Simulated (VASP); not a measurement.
VGe3: relaxation of cell and atoms with PBE

VGe3:

```
V Ge
1.0
     0.00000    3.07209    3.07209
     3.07209    0.00000    3.07209
     3.07209    3.07209    0.00000
V Ge
1 3
Direct
  0.00000 0.00000 0.00000
  0.50000 0.50000 0.50000
  0.25000 0.25000 0.25000
  0.75000 0.75000 0.75000
```

* Program: VASP 6.6.1
* Task: relaxation of cell and atoms
* Functional: PBE
* Potentials or basis: VASP PAW PBE potentials, release 64 (V_sv, Ge_d)
* Cutoff: 500 eV
* k mesh: 6 × 6 × 6
* Occupations: gaussian, width 0.1 eV
* Spin: collinear spin, ferromagnetic start
* Starting moments: [2.31, 0.0, 0.0, 0.0] μB
* Dipole correction: no
* Further INCAR settings: ALGO = Normal; EDIFF = 1e-07; IBRION = 2; EDIFFG = -0.04; NSW = 90; ISIF = 3

- Relaxed volume: 17.04 Å³/atom
- Relaxed cell: a = 4.585 Å, b = 4.585 Å, c = 4.585 Å, α = 60.00°, β = 60.00°, γ = 60.00°
- Space group after relaxing (to 0.1 Å): Fm-3m (No. 225)
- Energy gained by relaxing: 110.2 meV/atom
- Ionic steps: 4
- Pressure after relaxing: -0.3 GPa
- Net moment: 0.00 μB per cell
- Valence electrons inside the program's atomic spheres: V 11.37; Ge 12.24, 12.30 (each value once)

The path:
| step | energy change (eV) | largest force (eV/Å) | pressure (GPa) | volume (Å³) |
| --- | --- | --- | --- | --- |
| 1 | 0.0000 | 0.0000 | 24.06 | 57.99 |
| 2 | -0.0768 | 0.0000 | -9.87 | 78.24 |
| 3 | -0.4353 | 0.0000 | 1.72 | 66.74 |
| 4 | -0.4409 | 0.0000 | -0.33 | 68.15 |

Final structure:
```
V Ge
1.0
     0.00000    3.24204    3.24204
     3.24204    0.00000    3.24204
     3.24204    3.24204    0.00000
V Ge
1 3
Direct
  0.00000 0.00000 0.00000
  0.50000 0.50000 0.50000
  0.25000 0.25000 0.25000
  0.75000 0.75000 0.75000
```

Levels at points of the mesh, in eV from the Fermi level:
Spin up:
| k point | band 24 | band 25 | band 26 | band 27 | band 28 | band 29 | band 30 | band 31 |
| --- | --- | --- | --- | --- | --- | --- | --- | --- |
| (0.00, 0.00, 0.00) | -3.06 | -3.06 | -1.20 | -1.20 | -1.20 | -0.25 | -0.25 | 2.41 |
| (0.50, 0.00, 0.00) | -3.65 | -1.79 | -1.11 | -1.11 | -0.23 | -0.23 | 1.70 | 1.83 |
| (0.50, 0.50, 0.00) | -4.74 | -2.56 | -0.32 | -0.32 | 0.18 | 0.72 | 1.45 | 3.92 |
Spin down:
```csv
k point,band 25,band 26,band 27,band 28,band 29,band 30
"(0.00, 0.00, 0.00)",-3.06,-1.20,-1.20,-1.20,-0.25,-0.25
"(0.50, 0.00, 0.00)",-1.79,-1.11,-1.11,-0.23,-0.23,1.70
"(0.50, 0.50, 0.00)",-2.56,-0.32,-0.32,0.18,0.72,1.45
```

Run time: 8.5 min on 1 thread of Oxide Virtual Turin-like Processor, on a shared host, peak memory 0.2 GiB.

Caveat: the volume moved by over 15 % at a fixed basis, so the end points are rough; the moments typed at the start vanished in this run.
